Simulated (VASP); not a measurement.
# Sc2B5F (P4/mmm) in VASP: single point with PBE

Aim: the single point of Sc2B5F with PBE.

All numbers are computed with VASP 6.6.1; they aren't measurements. Logs are shortened: lines on timing, memory, paths and dates and some standing lists are left out, and cuts for length are marked.

### 1 The cell of the first run

Symmetry: P4/mmm, No. 123, tetragonal system. The conventional cell has a = 4.925 Å, b = 4.925 Å, c = 3.426 Å, α = 90.00°, β = 90.00°, γ = 90.00°. Sc (site symmetry mmm) has 10 B at 2.45 to 2.46 Å and 4 F at 3.00 Å within 3.2 Å. Within 2.5 Å of B (site symmetry 4/mmm) lie 2 F at 1.71 Å and 8 B at 2.30 Å and 4 Sc at 2.46 Å. Within 2.0 Å of B (site symmetry m2m) lie 1 F at 1.54 Å. Within 2.0 Å of F (site symmetry 4/mmm) lie 6 B at 1.54 to 1.71 Å.

The cell was generated, and may not be a known phase.

### 2 Single point, PBE

Contents of INCAR:

```
PREC     = Accurate       # precision mode
ENCUT    = 600            # plane-wave cutoff, eV
EDIFF    = 1E-6           # SCF threshold, eV
ISMEAR   = 0              # smearing method
SIGMA    = 0.1            # smearing width, eV
LREAL    = False          # projectors in reciprocal space
LASPH    = True           # aspherical terms in the spheres
NELM     = 120            # most SCF steps
ALGO     = Normal         # electronic algorithm
ISIF     = 2              # what is computed and relaxed
LWAVE    = False          # write WAVECAR
LCHARG   = True           # write CHGCAR
GGA      = PE             # functional
LELF     = True           # ELF
LVHAR    = True         
NBANDS   = 32             # bands
GGA_COMPAT= False
```

Contents of KPOINTS:

```
regular mesh
0
Gamma
  4 4 6
```

Contents of POSCAR:

```
Sc2B5F
1.0
    4.9245616900      0.0000000000      0.0000000000
    0.0000000000      4.9245616900      0.0000000000
    0.0000000000      0.0000000000      3.4257147500
Sc B F
2 5 1
Direct
    0.0000000000      0.5000000000      0.5000000000
    0.5000000000      0.0000000000      0.5000000000
    0.0000000000      0.0000000000      0.5000000000
    0.7794817100      0.7794817100      0.0000000000
    0.2205182900      0.7794817100      0.0000000000
    0.2205182900      0.2205182900      0.0000000000
    0.7794817100      0.2205182900      0.0000000000
    0.0000000000      0.0000000000      0.0000000000
```

Potentials or basis: VASP PAW PBE potentials, release 64 (Sc_sv, B, F).

On the command line:

```sh
$ cat potpaw_PBE.64/Sc_sv/POTCAR potpaw_PBE.64/B/POTCAR potpaw_PBE.64/F/POTCAR > POTCAR
$ mpirun -np 1 vasp_std > vasp.out
```

OUTCAR:

```text
PREC = Accurate
   ENCUT = 600
   EDIFF = 1E-6
   ISMEAR = 0
   LREAL = False
   LASPH = True
   NELM = 120
   ISIF = 2
   GGA = PE

 ion  position               nearest neighbor table
   1  0.000  0.500  0.500-   4 2.45   5 2.45   6 2.45   7 2.45   4 2.45   5 2.45   6 2.45   7 2.45
                             3 2.46   3 2.46
   2  0.500  0.000  0.500-   4 2.45   5 2.45   6 2.45   7 2.45   4 2.45   5 2.45   6 2.45   7 2.45
                             3 2.46   3 2.46
   3  0.000  0.000  0.500-   8 1.71   8 1.71   1 2.46   2 2.46   1 2.46   2 2.46
   4  0.779  0.779  0.000-   8 1.54   7 2.17   5 2.17   2 2.45   1 2.45   1 2.45   2 2.45
   5  0.221  0.779  0.000-   8 1.54   6 2.17   4 2.17   2 2.45   1 2.45   1 2.45   2 2.45
   6  0.221  0.221  0.000-   8 1.54   7 2.17   5 2.17   2 2.45   1 2.45   1 2.45   2 2.45
   7  0.779  0.221  0.000-   8 1.54   6 2.17   4 2.17   2 2.45   1 2.45   1 2.45   2 2.45
   8  0.000  0.000  0.000-   4 1.54   5 1.54   6 1.54   7 1.54   3 1.71   3 1.71

  LATTYP: Found a simple tetragonal cell.
 ALAT       =     4.9245616900
 C/A-ratio  =     0.6956385087

  Lattice vectors:

 A1 = (   4.9245616900,   0.0000000000,   0.0000000000)
 A2 = (   0.0000000000,   4.9245616900,   0.0000000000)
 A3 = (   0.0000000000,   0.0000000000,   3.4257147500)

Analysis of symmetry for initial positions (statically):
=====================================================================
 Subroutine PRICEL returns:
 Original cell was already a primitive cell.

 Routine SETGRP: Setting up the symmetry group for a
 simple tetragonal supercell.

 Subroutine GETGRP returns: Found 16 space group operations
 (whereof 16 operations were pure point group operations)
 out of a pool of 16 trial point group operations.

The static configuration has the point symmetry D_4h.

Analysis of symmetry for dynamics (positions and initial velocities):
=====================================================================
 Subroutine PRICEL returns:
 Original cell was already a primitive cell.

 Routine SETGRP: Setting up the symmetry group for a
 simple tetragonal supercell.

 Subroutine GETGRP returns: Found 16 space group operations
 (whereof 16 operations were pure point group operations)
 out of a pool of 16 trial point group operations.

The dynamic configuration has the point symmetry D_4h.

 Subroutine INISYM returns: Found 16 space group operations
 (whereof 16 operations are pure point group operations),
 and found     1 'primitive' translations

[... 112 lines left out ...]
   ISYM   =      2    0-nonsym 1-usesym 2-fastsym
   POTIM  = 0.5000    time-step for ionic-motion
   TEBEG  =    0.0;   TEEND  =   0.0 temperature during run
   PSTRESS=    0.0 pullay stress
   NELECT =      44.0000    total number of electrons
   NUPDOWN=      -1.0000    fix difference up-down
   EMIN   =  10.00;   EMAX   =-10.00  energy-range for DOS
   EFERMI =   0.00;   METHOD = LEGACY
   ISMEAR =     0;   SIGMA  =   0.10  broadening in eV -4-tet -1-fermi 0-gaus
   EFERMI_NEDOS =   21; number of points for ismear=-14 and -15
   IALGO  =     38    algorithm
   IMIX   =      4    mixing-type and parameters
     AMIX     =   0.40;   BMIX     =  1.00
     AMIX_MAG =   1.60;   BMIX_MAG =  1.00
  volume/ion in A,a.u.               =      10.38        70.08
  Fermi-wavevector in a.u.,A,eV,Ry     =   1.324535  2.503009 23.869983  1.754394
  Thomas-Fermi vector in A             =   2.454063
   LORBIT       =      0    0 simple, 1 ext, 2 COOP (PROOUT), +10 PAW based schemes
   GGA     = PE    functional components
   LHFCALC =     F    Hartree Fock is set to
   AEXX    =    0.0000 exact exchange contribution
   IVDW    =     0    specifies the selected vdW correction
   LEPSILON=     F    determine dielectric tensor
   LRPA    =     F    only Hartree local field effects (RPA)
 non-spin polarized calculation
 Gauss-broadening in eV      SIGMA  =   0.10
  energy-cutoff  :      600.00
  volume of cell :       83.08
 maximum number of plane-waves:      2804
 NGX is ok and might be reduce to    40

 number of electron      43.9999983 magnetization

 Free energy of the ion-electron system (eV)
  ---------------------------------------------------
  ext. energy  EPLUGINS =         0.00000000
  ---------------------------------------------------
  free energy    TOTEN  =       -36.07050143 eV

  energy without entropy =      -36.05330966  energy(sigma->0) =      -36.06190554

 E-fermi :   5.6987     XC(G=0): -11.3055

 val. band max:        5.6746938855   @ k =   0.2500   0.2500   0.0000
 cond. band min:       5.7110957818   @ k =   0.2500   0.2500   0.3333
 fundamental gap:      0.0364018963
 Fermi energy:         5.6986890532

 k-point     1 :       0.0000    0.0000    0.0000
  band No.  band energies     occupation
      1     -42.1952      2.00000
      2     -42.1721      2.00000
      3     -27.5082      2.00000
      4     -21.0655      2.00000
      5     -21.0655      2.00000
      6     -20.9129      2.00000
[... 829 lines left out ...]
     31      10.1453      0.00000
     32      10.6818      0.00000

------------------------ aborting loop because EDIFF is reached ----------------------------------------

  FORCE on cell =-STRESS in cart. coord.  units (eV):
  Direction    XX          YY          ZZ          XY          YZ          ZX
  --------------------------------------------------------------------------------------
  -------------------------------------------------------------------------------------
  Total       17.2924100     17.2924100     17.9033561      0.0000000     -0.0000000      0.0000000
  in kB      333.4876423    333.4876423    345.2698622      0.0000000     -0.0000000      0.0000000
  external PRESSURE =     337.4150489 kB  Pullay stress =       0.0000000 kB

 VOLUME and BASIS-vectors are now :
 -----------------------------------------------------------------------------
  energy-cutoff  :      600.00
  volume of cell :       83.08
      direct lattice vectors                 reciprocal lattice vectors
     4.924561690  0.000000000  0.000000000     0.203063757  0.000000000  0.000000000
     0.000000000  4.924561690  0.000000000     0.000000000  0.203063757  0.000000000
     0.000000000  0.000000000  3.425714750     0.000000000  0.000000000  0.291909885

 POSITION                                       TOTAL-FORCE (eV/Angst)
 -----------------------------------------------------------------------------------
      0.00000      2.46228      1.71286         0.000000     -0.000000      0.000000
      2.46228      0.00000      1.71286         0.000000     -0.000000      0.000000
      0.00000      0.00000      1.71286         0.000000     -0.000000      0.000000
      3.83861      3.83861      0.00000        -2.747133     -2.747133      0.000000
      1.08596      3.83861      0.00000         2.747133     -2.747133      0.000000
      1.08596      1.08596      0.00000         2.747133      2.747133     -0.000000
      3.83861      1.08596      0.00000        -2.747133      2.747133     -0.000000
      0.00000      0.00000      0.00000         0.000000     -0.000000      0.000000
 -----------------------------------------------------------------------------------
    total drift:                                0.000000     -0.000000     -0.000000

  FREE ENERGIE OF THE ION-ELECTRON SYSTEM (eV)
  ---------------------------------------------------
  free  energy   TOTEN  =       -36.0705014268 eV

  energy  without entropy=      -36.0533096565  energy(sigma->0) =      -36.06190554
```

stdout:

```text
POSCAR found type information on POSCAR ScB F
 POSCAR found :  3 types and       8 ions
 scaLAPACK will be used
 LDA part: xc-table for (Slater+PW92), standard interpolation
 POSCAR, INCAR and KPOINTS ok, starting setup
 FFT: planning ... GRIDC
 FFT: planning ... GRID_SOFT
 FFT: planning ... GRID
 WAVECAR not read
 entering main loop
```

Run time: 63 s. Hardware: 1 thread of Intel Xeon 8481C, shared host; peak memory 0.24 GiB.

What came out:

```yaml
Free_energy: -36.0705 eV
Pressure: 33.7 GPa
Largest_force: 3.885 eV/Å
Band_gap_on_the_k_mesh: zero (bands 22 and 23 overlap by 1.46 eV)
```

Forces in eV/Å, atoms in the order of the input:
```
Sc   0.000  0.000  0.000
Sc   0.000  0.000  0.000
B    0.000  0.000  0.000
B   -2.747 -2.747  0.000
B    2.747 -2.747  0.000
B    2.747  2.747  0.000
B   -2.747  2.747  0.000
F    0.000  0.000  0.000
```

Stress tensor (GPa, compression positive):
```
33.35  0.00  0.00
 0.00 33.35  0.00
 0.00  0.00 34.53
```

Levels at points of the mesh, in eV from the Fermi level:
| k point | band 20 | band 21 | band 22 | band 23 | band 24 | band 25 |
| --- | --- | --- | --- | --- | --- | --- |
| (0.00, 0.00, 0.00) | -1.23 | -0.61 | 0.31 | 0.31 | 0.62 | 2.75 |
| (0.50, 0.00, 0.00) | -1.48 | -0.70 | -0.43 | -0.28 | 1.17 | 1.96 |
| (0.50, 0.50, 0.00) | -1.32 | -0.85 | -0.03 | 0.48 | 0.48 | 0.73 |
| (0.00, 0.00, 0.50) | -1.58 | -0.91 | -0.91 | -0.50 | -0.37 | 0.38 |
| (0.50, 0.00, 0.50) | -2.77 | -1.21 | -1.00 | 0.73 | 1.84 | 2.47 |
| (0.50, 0.50, 0.50) | -2.98 | -0.88 | 0.47 | 1.66 | 1.66 | 3.21 |

Caveat: the cell stands under pressure; forces of over 1 eV/Å act on the atoms, so gaps and moduli don't describe the material at rest.

The gap in the log of VASP goes by the Fermi energy; the results here count the filled bands.